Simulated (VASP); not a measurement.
A run of VASP 6.6.1:

File INCAR:

```
SYSTEM = Si16Ge
PREC     = Accurate       ! precision mode
ENCUT    = 410            ! plane-wave cutoff, eV
EDIFF    = 1E-6           ! SCF threshold, eV
ISMEAR   = 0              ! smearing method
SIGMA    = 0.02           ! smearing width, eV
LREAL    = .False.        ! projectors in reciprocal space
LASPH    = .True.         ! aspherical terms in the spheres
NELM     = 120            ! most SCF steps
ALGO     = Normal         ! electronic algorithm
ISIF     = 2              ! what is computed and relaxed
LWAVE    = .False.        ! write WAVECAR
LCHARG   = .False.        ! write CHGCAR
GGA      = PE             ! functional
NBANDS   = 53             ! bands
GGA_COMPAT= .False.
```

KPOINTS

```
Automatic mesh
0
Gamma
  2 2 2
  0 0 0
```

POSCAR

```
Si16Ge
1.0
    0.0000000000      5.4300000000      5.4300000000
    5.4300000000      0.0000000000      5.4300000000
    5.4300000000      5.4300000000      0.0000000000
Si Ge
16 1
Direct
   -0.0242200737      0.0732939227     -0.0244718232
    0.1274133517      0.1386192449      0.1271691529
    0.0182552486     -0.0130915285      0.4974797422
    0.1274167587      0.1386053407      0.6069279926
    0.0121837017      0.5104838858      0.0119402394
    0.1023015654      0.6936930939      0.1020595764
    0.0121660221      0.5104702578      0.4655279006
    0.1598211786      0.6149924494      0.6126747698
    0.4977198895     -0.0130749540      0.0180003683
    0.6071823204      0.1385843462      0.1271780847
    0.4977196133     -0.0130698895      0.4974776243
    0.6497349908      0.0514239411      0.6494826888
    0.4658098527      0.5104474217      0.0119155617
    0.6129308471      0.6150113260      0.1595367403
    0.5231317680      0.4312225599      0.5228886740
    0.6129228361      0.6150186004      0.6126745856
    0.8124103131      0.5634990792      0.8121197053
```

Potentials or basis: VASP PAW PBE potentials, release 64 (Si, Ge_d).

Command:

```bash
$ cat potpaw_PBE.64/Si/POTCAR potpaw_PBE.64/Ge_d/POTCAR > POTCAR
$ mpirun -np 1 vasp_std > vasp.out
```

Hardware: 1 thread of Intel Xeon 8481C, with other jobs on the host.

Question: How long does it take, and how much memory?

Answer: Run time: 2.7 min on 1 thread of Intel Xeon 8481C (shared host), peak memory 0.41 GiB. Counts: scf iterations 14, k points 8.
